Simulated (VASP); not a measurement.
Write the native input for VASP 6.6.1 that does the following.

```yaml
Task: electric field gradients
Functional: PBE
Potentials_or_basis: VASP PAW PBE potentials, release 64 (K_sv, Ir, O)
Cutoff: 520 eV
k_mesh: 5 × 5 × 5
Occupations: fermi-dirac, width 0.05 eV
Spin: no spin polarisation
Dipole_correction: no
Further_INCAR_settings: LREAL = Auto; ALGO = Normal; EDIFF = 1e-08; NBANDS = 98
```

The structure of K3Ir2O6 lies in POSCAR:

```
K3Ir2O6
1.0
    5.4101000000      3.1235226913      3.5138666667
   -5.4101000000      3.1235226913      3.5138666667
    0.0000000000     -6.2470453827      3.5138666667
K Ir O
6 4 12
Direct
    0.2122300000      0.4484300000      0.8668900000
    0.8668900000      0.2122300000      0.4484300000
    0.4484300000      0.8668900000      0.2122300000
    0.7877700000      0.5515700000      0.1331100000
    0.1331100000      0.7877700000      0.5515700000
    0.5515700000      0.1331100000      0.7877700000
    0.0000000000      0.0000000000      0.0000000000
    0.5000000000      0.5000000000      0.5000000000
    0.2509900000      0.2509900000      0.2509900000
    0.7490100000      0.7490100000      0.7490100000
    0.2734000000      0.1046000000      0.9964000000
    0.9964000000      0.2734000000      0.1046000000
    0.1046000000      0.9964000000      0.2734000000
    0.7266000000      0.8954000000      0.0036000000
    0.0036000000      0.7266000000      0.8954000000
    0.8954000000      0.0036000000      0.7266000000
    0.4030000000      0.5004000000      0.2246000000
    0.2246000000      0.4030000000      0.5004000000
    0.5004000000      0.2246000000      0.4030000000
    0.5970000000      0.4996000000      0.7754000000
    0.7754000000      0.5970000000      0.4996000000
    0.4996000000      0.7754000000      0.5970000000
```

The input as run:

INCAR

```
PREC = Accurate ; ENCUT = 520
EDIFF = 1E-8 ; ISMEAR = -1
SIGMA = 0.05 ; LREAL = Auto
LASPH = T ; NELM = 100
ALGO = Normal ; ISIF = 2
LWAVE = F ; LCHARG = F
GGA = PE ; LEFG = T
NBANDS = 98 ; KPAR = 4
```

KPOINTS

```
regular mesh
0
Gamma
  5 5 5
```

Potentials or basis: VASP PAW PBE potentials, release 64 (K_sv, Ir, O).

Command:

```sh
$ cat potpaw_PBE.64/K_sv/POTCAR potpaw_PBE.64/Ir/POTCAR potpaw_PBE.64/O/POTCAR > POTCAR
$ mpirun -np 4 vasp_std > vasp.out
```

It gave:

| Property | Result |
| --- | --- |
| Pressure | 3.9 GPa |
| Largest force | 0.505 eV/Å |
| Band gap on the k mesh | 0.06 eV |
| Largest electric field gradient by atom | K +25.6; Ir -156.0, -113.5, -127.3 (each value once); O -74.8, -78.0 (each value once) V/Å² |

Caveat: the cell stands under pressure; without QUAD_EFG the Cq values of the log hold for a quadrupole moment of 1 mb, not for the nuclei; spin-orbit coupling is left out, which moves the levels of the heavy elements.

Wall time 10 min on 4 MPI ranks on Intel(R) Xeon(R) Platinum 8488C (Sapphire Rapids) (shared host), peak memory 0.71 GiB a rank.
